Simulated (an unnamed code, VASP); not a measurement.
**One calculation of K, two programs**

```xyz
17
Lattice="10.4600 0.0000 0.0000 0.0000 10.4600 0.0000 0.0000 0.0000 10.4600" Properties=species:S:1:pos:R:3 pbc="T T T"
K    -0.1038   -0.0257    0.0402
K     5.1277    0.2574   -0.0334
K    -0.0762    5.3208    0.0406
K     0.4109    0.4371    5.2655
K     2.7469    2.5501    2.4030
K     5.0857    5.0498   -0.0294
K     5.2663    0.0485    5.2421
K     7.9146    2.7017    2.6862
K     0.7468    4.5765    5.2735
K     2.6072    7.8718    2.5852
K     2.7268    2.5465    8.0929
K     5.2156    5.2109    5.2426
K     7.1792    7.9349    2.0394
K     7.9279    2.7017    7.8034
K     2.5821    7.8711    7.8868
K     7.3345    7.9267    8.3221
K     9.1679    7.5501    5.0927
```

Alike in both runs: functional PBE; k mesh 1 × 1 × 1; occupations fermi-dirac, width 0.05 eV; no spin polarisation.

The unnamed code relaxed the structure, and its values are those at the end. VASP's run is a single point on that final structure, the one shown.

|  | VASP | unnamed code |
| --- | --- | --- |
| version | VASP 6.6.1 | unnamed code |
| potentials or method | VASP PAW PBE potentials, release 64 (K_sv), cutoff 520 eV | scalar-relativistic, plane waves, PAW |
| valence electrons in the cell | 153 | 153 |

|  | VASP | unnamed code | unnamed code less VASP |
| --- | --- | --- | --- |
| rms of the force components (eV/Å) | 0.006 | 0.006 | +0.0001 |

Time and hardware:

|  | unnamed code | VASP |
| --- | --- | --- |
| wall time | 36 s | not given |
| run on | 2 threads | 1 core |
| processor | Arm Neoverse V1 | Intel Xeon Platinum 8375C (Ice Lake) |
| launch command | `dft run input.yaml --threads 2 --pin off --max-ram 5120MiB --backend cpu --events-out ev --progress --plain --runs-dir out` | `mpirun -np 1 vasp_gam > vasp.out` |

Each time is that of a single run on a host shared with other jobs, which can slow it. The unnamed code's time covers its whole relaxation, of 11 steps. The unnamed code was a development build. These times show the scale of the cost.
